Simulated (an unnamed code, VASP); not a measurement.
Two plane-wave programs on ZnB2P

```xyz
8
Lattice="3.1862 0.0000 0.0000 0.0000 3.1862 0.0000 0.0000 0.0000 8.0974" Properties=species:S:1:pos:R:3 pbc="T T T"
Zn    1.5931    0.0000    1.9237
Zn    0.0000    1.5931    6.1737
B     0.0000    0.0000    0.0000
B     1.5931    1.5931    0.0000
B     0.0000    1.5931    2.7462
B     1.5931    0.0000    5.3513
P     0.0000    0.0000    4.0487
P     1.5931    1.5931    4.0487
```

Alike in both runs: task relaxation of cell and atoms; functional PBE; k mesh 6 × 6 × 2; occupations gaussian, width 0.1 eV; no spin polarisation.

|  | VASP | unnamed code |
| --- | --- | --- |
| version | VASP 6.6.1 | unnamed code |
| potentials or method | VASP PAW PBE potentials, release 64 (Zn, B, P), cutoff 600 eV | scalar-relativistic, plane waves, PAW |
| valence electrons in the cell | 46 | 46 |

```tsv
	VASP	unnamed code	unnamed code less VASP
gap on the k mesh at the Fermi level, each at its own relaxed structure (eV)	none	none	-
relaxed volume (Å³/atom)	14.11	14.04	-0.064
relaxed cell length with the largest relative difference (Å)	8.671	8.611	-0.0601
```

A gap of «none» marks a metal or a gap that the smearing closes.

The k mesh is coarse, so the values compare programs but aren't converged. Noted on VASP's run: the volume moved by over 15 %.

How long it took:

- unnamed code: 118 s of wall time on 1 thread of an Arm Neoverse N1, started by `dft run input.yaml --threads 1 --pin off --max-ram 2560MiB --backend cpu --events-out ev --progress --plain --runs-dir out`.

Each run was timed once on a host shared with other jobs, which can slow it. The unnamed code's time covers its whole relaxation, of 14 steps. The unnamed code was a development build. These times show the scale of the cost.
